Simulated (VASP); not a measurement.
## MgZnS: single point with r2SCAN

The system is MgZnS.

```
Mg Zn S
1.0
     3.62941    0.00000    0.00000
     0.00000    3.62941    0.00000
     0.00000    0.00000    8.66452
Mg Zn S
2 2 2
Cartesian
  0.0000 1.8147 5.5517
  1.8147 0.0000 3.1128
  1.8147 1.8147 0.0000
  0.0000 0.0000 0.0000
  0.0000 1.8147 2.9576
  1.8147 0.0000 5.7069
```

```json
{
 "Program": "VASP 6.6.1",
 "Task": "single point",
 "Functional": "r2SCAN",
 "Potentials or basis": "VASP PAW PBE potentials, release 64 (Mg, Zn, S)",
 "Cutoff": "660 eV",
 "k mesh": "8 × 8 × 4",
 "Occupations": "gaussian, width 0.1 eV",
 "Spin": "no spin polarisation",
 "Dipole correction": "no",
 "Further INCAR settings": "ALGO = Normal; EDIFF = 1e-06; NBANDS = 29"
}
```

| Property | Result |
| --- | --- |
| Pressure | -1.9 GPa |
| Largest force | 0.096 eV/Å |
| Band gap on the k mesh | zero (bands 20 and 21 overlap by 1.98 eV) |

Forces in eV/Å, atoms in the order of the input:
```
Mg   0.000  0.000 -0.056
Mg   0.000  0.000  0.056
Zn   0.000  0.000  0.000
Zn   0.000  0.000  0.000
S    0.000  0.000  0.096
S    0.000  0.000 -0.096
```

Stress tensor (GPa, compression positive):
```
-2.52  0.00  0.00
 0.00 -2.52  0.00
 0.00  0.00 -0.80
```

Levels at points of the mesh, in eV from the Fermi level:
| k point | band 16 | band 17 | band 18 | band 19 | band 20 | band 21 | band 22 | band 23 | band 24 | band 25 |
| --- | --- | --- | --- | --- | --- | --- | --- | --- | --- | --- |
| (0.00, 0.00, 0.00) | -3.66 | -3.66 | -2.88 | -2.88 | 0.81 | 2.19 | 2.26 | 2.89 | 2.97 | 2.97 |
| (0.50, 0.00, 0.00) | -5.28 | -2.93 | -2.93 | -2.85 | -2.85 | 1.45 | 1.45 | 4.44 | 4.44 | 5.64 |
| (0.50, 0.50, 0.00) | -5.14 | -3.90 | -3.90 | -1.82 | -1.82 | -1.17 | -1.17 | 1.84 | 1.84 | 3.76 |
| (0.00, 0.00, 0.50) | -3.64 | -2.91 | -2.91 | -2.72 | -0.54 | 2.09 | 2.97 | 3.08 | 3.08 | 3.90 |
| (0.50, 0.00, 0.50) | -4.61 | -3.65 | -3.65 | -2.93 | -2.93 | 2.46 | 2.46 | 3.72 | 3.72 | 5.45 |
| (0.50, 0.50, 0.50) | -5.14 | -3.99 | -3.99 | -1.49 | -1.49 | -0.92 | -0.92 | 1.20 | 1.20 | 2.27 |

Run time: 16 min on 1 thread of Oxide Virtual Turin-like Processor, on a shared host, peak memory 0.38 GiB.

Caveat: the PAW data sets were made with another functional, which shifts forces and pressure a little.
